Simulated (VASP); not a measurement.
Write the native input for VASP 6.6.1 that does the following.

```
Task                   : single point
Functional             : LDA
Potentials or basis    : VASP PAW LDA potentials, release 64 (Si, C)
Cutoff                 : 600 eV
k mesh                 : 10 × 6 × 10
Occupations            : gaussian, width 0.02 eV
Spin                   : no spin polarisation
Dipole correction      : no
Further INCAR settings : ALGO = Normal; EDIFF = 1e-06; NBANDS = 16
```

The structure of SiC lies in POSCAR:

```
SiC
1.0
    3.0611126101      0.0000000000      0.0000000000
    0.0000000000      4.3290669213      0.0000000000
    0.0000000000      0.0000000000      3.0611126101
Si C
2 2
Direct
    0.0000000000      0.0000000000      0.0000000000
    0.5000000000      0.5000000000      0.5000023000
    0.5000000000      0.2500000000      0.0000000000
    1.0000000000      0.7500000000      0.5000023000
```

The input as run:

INCAR

```
ALGO     = Normal         # electronic algorithm
EDIFF    = 1E-6           # SCF threshold, eV
ENCUT    = 600            # plane-wave cutoff, eV
GGA_COMPAT= F            
ISIF     = 2              # what is computed and relaxed
ISMEAR   = 0              # smearing method
LASPH    = T              # aspherical terms in the spheres
LCHARG   = T              # write CHGCAR
LELF     = T              # ELF
LREAL    = F              # projectors in reciprocal space
LVHAR    = T            
LWAVE    = F              # write WAVECAR
NBANDS   = 16             # bands
NELM     = 120            # most SCF steps
PREC     = Accurate       # precision mode
SIGMA    = 0.02           # smearing width, eV
```

KPOINTS

```
k-points
0
Gamma
  10 6 10
```

Potentials or basis: VASP PAW LDA potentials, release 64 (Si, C).

Command:

```console
$ cat potpaw_LDA.64/Si/POTCAR potpaw_LDA.64/C/POTCAR > POTCAR
$ mpirun -np 1 vasp_std > vasp.out
```

Results of the run:

```
Pressure               : 0.2 GPa
Band gap on the k mesh : 1.29 eV
```

It took 35 s on 1 thread of Intel(R) Xeon(R) Processor (Emerald Rapids), with other jobs on the host, peak memory 0.17 GiB.
